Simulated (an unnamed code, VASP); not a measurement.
# I in VASP and in the unnamed code

```
CELL_PARAMETERS angstrom
4.39901 0.00000 0.00000
-2.19951 3.80966 0.00000
0.00000 0.00000 10.59774
ATOMIC_POSITIONS crystal
I 0.33333 0.66667 0.37925
I 0.66667 0.33333 0.87925
I 0.66667 0.33333 0.62075
I 0.33333 0.66667 0.12075
```

Alike in both runs: functional PBEsol; k mesh 12 × 12 × 6; occupations gaussian, width 0.1 eV; no spin polarisation.

The unnamed code relaxed the structure, and its values are those at the end. VASP's run is a single point on that final structure, the one shown.

|  | VASP | unnamed code |
| --- | --- | --- |
| version | VASP 6.6.1 | unnamed code |
| potentials or method | VASP PAW PBE potentials, release 64 (I) | scalar-relativistic, plane waves, PAW |
| plane-wave cutoff (eV) | 520 | 420 |
| valence electrons in the cell | 28 | 68 |

VASP gave:

- gap on the k mesh at the Fermi level (eV): none
- pressure (GPa): 0.0
- rms of the force components (eV/Å): 0.006

**Question.** Estimate the unnamed code's values.

**Answer.** gap on the k mesh at the Fermi level (eV): none; pressure (GPa): 0.0; rms of the force components (eV/Å): 0.003.

VASP's potentials were made for PBE, not for PBEsol. A gap of «none» marks a metal or a gap that the smearing closes. With one functional, cell and mesh, what is left measures potentials, basis and numerics. VASP's potentials hold 28 valence electrons a cell and the unnamed code's 68, so a difference there can come from the potentials and not from the codes.

Neither program's run includes spin-orbit coupling.
